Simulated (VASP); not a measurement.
# Y in VASP: single point with PBE+D4

Aim: the single point of Y with PBE+D4.

Program: VASP 6.6.1. These are calculated values, not measurements. Logs are shortened: lines on timing, memory, paths and dates and some standing lists are left out, and cuts for length are marked.

## 1. The cell of the first run

The cell holds a slab with vacuum, 3 atoms: a = 3.566 Å, b = 3.566 Å, c = 23.943 Å, α = 90.00°, β = 90.00°, γ = 120.00°.

## 2. Single point, PBE+D4

File INCAR:

```
PREC = Accurate
ENCUT = 400
EDIFF = 1E-6
ISMEAR = 1
SIGMA = 0.1
LREAL = False
LASPH = True
NELM = 120
ALGO = Normal
ISIF = 2
LWAVE = False
LCHARG = False
LDIPOL = True
IDIPOL = 3
DIPOL = 0.5 0.5 0.410
GGA = PE
IVDW = 13
NBANDS = 24
GGA_COMPAT = False
NELMDL = -8
```

File KPOINTS:

```
regular mesh
0
Gamma
  12 12 1
```

File POSCAR:

```
Y
1.0
    3.5655719658      0.0000000000      0.0000000000
   -1.7827859829      3.0878759014      0.0000000000
    0.0000000000      0.0000000000     23.9431769726
Y
3
Direct
    0.6666666667      0.3333333333      0.2923588632
    0.3333333333      0.6666666667      0.4087451398
    0.6666666667      0.3333333333      0.5280844569
```

Potentials or basis: VASP PAW PBE potentials, release 64 (Y_sv).

The run is started by

```bash
cat potpaw_PBE.64/Y_sv/POTCAR > POTCAR
mpirun -np 1 vasp_std > vasp.out
```

OUTCAR:

```text
PREC = Accurate
   ENCUT = 400
   EDIFF = 1E-6
   ISMEAR = 1
   LREAL = False
   LASPH = True
   NELM = 120
   ISIF = 2
   GGA = PE
   IVDW = 13
   NELMDL = -8

 ion  position               nearest neighbor table
   1  0.667  0.333  0.292-   2 3.46   2 3.46   2 3.46
   2  0.333  0.667  0.409-   1 3.46   1 3.46   1 3.46   3 3.52   3 3.52   3 3.52
   3  0.667  0.333  0.528-   2 3.52   2 3.52   2 3.52

  LATTYP: Found a hexagonal cell.
 ALAT       =     3.5655719658
 C/A-ratio  =     6.7151013084

  Lattice vectors:

 A1 = (   3.5655719658,   0.0000000000,   0.0000000000)
 A2 = (  -1.7827859829,   3.0878759014,   0.0000000000)
 A3 = (   0.0000000000,   0.0000000000,  23.9431769726)

Analysis of symmetry for initial positions (statically):
=====================================================================
 Subroutine PRICEL returns:
 Original cell was already a primitive cell.

 Routine SETGRP: Setting up the symmetry group for a
 hexagonal supercell.

 Subroutine GETGRP returns: Found  6 space group operations
 (whereof  6 operations were pure point group operations)
 out of a pool of 24 trial point group operations.

The static configuration has the point symmetry C_3v.

Analysis of symmetry for dynamics (positions and initial velocities):
=====================================================================
 Subroutine PRICEL returns:
 Original cell was already a primitive cell.

 Routine SETGRP: Setting up the symmetry group for a
 hexagonal supercell.

 Subroutine GETGRP returns: Found  6 space group operations
 (whereof  6 operations were pure point group operations)
 out of a pool of 24 trial point group operations.

The dynamic configuration has the point symmetry C_3v.

 Subroutine INISYM returns: Found  6 space group operations
 (whereof  6 operations are pure point group operations),
 and found     1 'primitive' translations

----------------------------------------------------------------------------------------

                                     Primitive cell

  volume of cell :     263.6154

  direct lattice vectors                    reciprocal lattice vectors
     3.565571966  0.000000000  0.000000000     0.280459912  0.161923606  0.000000000
    -1.782785983  3.087875901  0.000000000     0.000000000  0.323847211  0.000000000
     0.000000000  0.000000000 23.943176973     0.000000000  0.000000000  0.041765552

  length of vectors
     3.565571966  3.565571966 23.943176973     0.323847211  0.323847211  0.041765552

  position of ions in fractional coordinates (direct lattice)
     0.666666667  0.333333333  0.292358863
     0.333333333  0.666666667  0.408745140
     0.666666667  0.333333333  0.528084457

  ion indices of the primitive-cell ions
   primitive index   ion index
                 1           1
                 2           2
                 3           3

----------------------------------------------------------------------------------------

 KPOINTS: regular mesh

Automatic generation of k-mesh.
 Grid dimensions read from file:
 generate k-points for:   12   12    1

 Generating k-lattice:

  Cartesian coordinates                     Fractional coordinates (reciprocal lattice)
     0.023371659  0.013493634  0.000000000     0.083333333 -0.000000000  0.000000000
     0.000000000  0.026987268  0.000000000     0.000000000  0.083333333  0.000000000
     0.000000000  0.000000000  0.041765552     0.000000000  0.000000000  1.000000000

  Length of vectors
     0.026987268  0.026987268  0.041765552

  Shift w.r.t. Gamma in fractional coordinates (k-lattice)
     0.000000000  0.000000000  0.000000000

 Subroutine IBZKPT returns following result:
 ===========================================

 Found     19 irreducible k-points:

 Following reciprocal coordinates:
            Coordinates               Weight
  0.000000  0.000000  0.000000      1.000000
  0.083333  0.000000  0.000000      6.000000
  0.166667  0.000000  0.000000      6.000000
  0.250000 -0.000000  0.000000      6.000000
  0.333333 -0.000000  0.000000      6.000000
  0.416667 -0.000000  0.000000      6.000000
[... 11 lines left out ...]
  0.333333  0.250000  0.000000     12.000000
  0.333333  0.333333  0.000000      2.000000
   k-points           NKPTS =     19   k-points in BZ     NKDIM =     19   number of bands    NBANDS=     24
   number of dos      NEDOS =    301   number of ions     NIONS =      3
   total plane-waves  NPLWV =  92160
   dimension x,y,z NGX =    24 NGY =   24 NGZ =  160
   dimension x,y,z NGXF=    48 NGYF=   48 NGZF=  320
   ions per type =               3
   NGX,Y,Z   is equivalent  to a cutoff of  11.19, 11.19, 11.11 a.u.
   NGXF,Y,Z  is equivalent  to a cutoff of  22.38, 22.38, 22.22 a.u.
 SYSTEM =  unknown system
   PREC   = accura    normal or accurate (medium, high low for compatibility)
   ISTART =      0    job   : 0-new  1-cont  2-samecut
   ICHARG =      2    charge: 1-file 2-atom 10-const
   ISPIN  =      1    spin polarized calculation?
   LNONCOLLINEAR =      F non collinear calculations
   LSORBIT =      F    spin-orbit coupling
   LASPH  =      T    aspherical Exc in radial PAW
   ENCUT  =  400.0 eV  29.40 Ry    5.42 a.u.   5.81  5.81 39.05*2*pi/ulx,y,z
   NELM   =    120;   NELMIN=  2; NELMDL= -8     # of ELM steps
   EDIFF  = 0.1E-05   stopping-criterion for ELM
   LREAL  =      F    real-space projection
   EDIFFG = 0.1E-04   stopping-criterion for IOM
   NSW    =      0    number of steps for IOM
   IBRION =     -1    ionic relax: 0-MD 1-quasi-New 2-CG
   NFREE  =      0    steps in history (QN), initial steepest desc. (CG)
   ISIF   =      2    stress and relaxation
   ISYM   =      2    0-nonsym 1-usesym 2-fastsym
   POTIM  = 0.5000    time-step for ionic-motion
   TEBEG  =    0.0;   TEEND  =   0.0 temperature during run
   PSTRESS=    0.0 pullay stress
   NELECT =      33.0000    total number of electrons
   NUPDOWN=      -1.0000    fix difference up-down
   EMIN   =  10.00;   EMAX   =-10.00  energy-range for DOS
   EFERMI =   0.00;   METHOD = LEGACY
   ISMEAR =     1;   SIGMA  =   0.10  broadening in eV -4-tet -1-fermi 0-gaus
   EFERMI_NEDOS =   21; number of points for ismear=-14 and -15
   IALGO  =     38    algorithm
   IMIX   =      4    mixing-type and parameters
     AMIX     =   0.40;   BMIX     =  1.00
     AMIX_MAG =   1.60;   BMIX_MAG =  1.00
  volume/ion in A,a.u.               =      87.87       592.99
  Fermi-wavevector in a.u.,A,eV,Ry     =   0.818947  1.547586  9.125079  0.670674
  Thomas-Fermi vector in A             =   1.929665
   LORBIT       =      0    0 simple, 1 ext, 2 COOP (PROOUT), +10 PAW based schemes
   GGA     = PE    functional components
   LHFCALC =     F    Hartree Fock is set to
   AEXX    =    0.0000 exact exchange contribution
   IVDW    =    13    specifies the selected vdW correction
   LEPSILON=     F    determine dielectric tensor
   LRPA    =     F    only Hartree local field effects (RPA)
 non-spin polarized calculation
 Methfessel and Paxton  Order N= 1 SIGMA  =   0.10
  energy-cutoff  :      400.00
  volume of cell :      263.62
 maximum number of plane-waves:      4822
 NGX is ok and might be reduce to    24

 dipolmoment           0.000000      0.000000     -0.037232 electrons x Angstroem

 number of electron      32.9999998 magnetization

 dipolmoment           0.000000      0.000000      0.002182 electrons x Angstroem

 Free energy of the ion-electron system (eV)
  ---------------------------------------------------
  ext. energy  EPLUGINS =         0.00000000
  ---------------------------------------------------
  free energy    TOTEN  =       -17.88689393 eV

  energy without entropy =      -17.89169711  energy(sigma->0) =      -17.88849499

 E-fermi :  -0.8116     XC(G=0):  -4.1990

 val. band max:       -0.8343006625   @ k =   0.2500  -0.0000   0.0000
 cond. band min:      -0.7855248746   @ k =   0.1667   0.0833   0.0000
 fundamental gap:      0.0487757879
 Fermi energy:        -0.8116133586

 k-point     1 :       0.0000    0.0000    0.0000
  band No.  band energies     occupation
      1     -43.8319      2.00000
      2     -43.7641      2.00000
      3     -43.1054      2.00000
      4     -23.9223      2.00000
      5     -23.8337      2.00000
      6     -23.5602      2.00000
[... 16 lines left out ...]
     23       0.9192     -0.00000
     24       1.3576      0.00000

 k-point     2 :       0.0833    0.0000    0.0000
  band No.  band energies     occupation
      1     -43.8288      2.00000
      2     -43.7610      2.00000
      3     -43.1024      2.00000
      4     -23.9147      2.00000
      5     -23.8301      2.00000
      6     -23.5921      2.00000
[... 16 lines left out ...]
     23       1.0608     -0.00000
     24       1.2634      0.00000

 k-point     3 :       0.1667    0.0000    0.0000
  band No.  band energies     occupation
      1     -43.8204      2.00000
      2     -43.7526      2.00000
      3     -43.0942      2.00000
      4     -23.8945      2.00000
      5     -23.8203      2.00000
      6     -23.6776      2.00000
[... 16 lines left out ...]
     23       1.2722      0.00000
     24       1.4671      0.00000
[... 379 lines left out ...]
 k-point    18 :       0.3333    0.2500    0.0000
  band No.  band energies     occupation
      1     -43.7818      2.00000
      2     -43.7135      2.00000
      3     -43.0562      2.00000
      4     -23.9346      2.00000
      5     -23.8774      2.00000
      6     -23.8163      2.00000
[... 16 lines left out ...]
     23       1.6954      0.00000
     24       2.5316      0.00000

 k-point    19 :       0.3333    0.3333    0.0000
  band No.  band energies     occupation
      1     -43.7802      2.00000
      2     -43.7119      2.00000
      3     -43.0547      2.00000
      4     -23.8856      2.00000
      5     -23.8738      2.00000
      6     -23.8248      2.00000
[... 16 lines left out ...]
     23       1.8232      0.00000
     24       2.5721      0.00000

------------------------ aborting loop because EDIFF is reached ----------------------------------------

 vacuum level on the upper side and lower side of the slab       (xc-potential included)        -0.141        -0.184

  DFT-D4 for vdW energy calculation

  Edisp (eV):   -0.54277

  FORCE on cell =-STRESS in cart. coord.  units (eV):
  Direction    XX          YY          ZZ          XY          YZ          ZX
  --------------------------------------------------------------------------------------
  -------------------------------------------------------------------------------------
  Total      -0.42655    -0.42655    -0.47481    -0.00000     0.00000     0.00000
  in kB      -2.59247    -2.59247    -2.88578    -0.00000     0.00000     0.00000
  external pressure =       -2.69 kB  Pullay stress =        0.00 kB

 VOLUME and BASIS-vectors are now :
 -----------------------------------------------------------------------------
  energy-cutoff  :      400.00
  volume of cell :      263.62
      direct lattice vectors                 reciprocal lattice vectors
     3.565571966  0.000000000  0.000000000     0.280459912  0.161923606  0.000000000
    -1.782785983  3.087875901  0.000000000     0.000000000  0.323847211  0.000000000
     0.000000000  0.000000000 23.943176973     0.000000000  0.000000000  0.041765552

 POSITION                                       TOTAL-FORCE (eV/Angst)
 -----------------------------------------------------------------------------------
      1.78279      1.02929      7.00000         0.000000      0.000000      0.016777
     -0.00000      2.05858      9.78666         0.000000     -0.000000      0.126665
      1.78279      1.02929     12.64402        -0.000000      0.000000     -0.143442
 -----------------------------------------------------------------------------------
    total drift:                               -0.000000      0.000000      0.000298

  FREE ENERGIE OF THE ION-ELECTRON SYSTEM (eV)
  ---------------------------------------------------
  free  energy   TOTEN  =       -18.4296594508 eV

  energy  without entropy=      -18.4344626345  energy(sigma->0) =      -18.43126051

 vacuum level on the upper side and lower side of the slab         2.340         2.293
```

It took 3 min on 1 thread of Intel Xeon (Emerald Rapids), shared host; peak memory 0.31 GiB.

Results:

| Item | Value |
| --- | --- |
| Free energy | -18.4297 eV |
| Largest force | 0.143 eV/Å |
| Band gap on the k mesh | zero (an odd number of electrons rules out a gap without spin polarisation) |
| Dispersion energy per atom | -0.181 eV |

Forces on the atoms (eV/Å):
```
Y    0.000  0.000  0.017
Y    0.000  0.000  0.127
Y    0.000  0.000 -0.143
```

The gap in the log of VASP goes by the Fermi energy; the results here count the filled bands.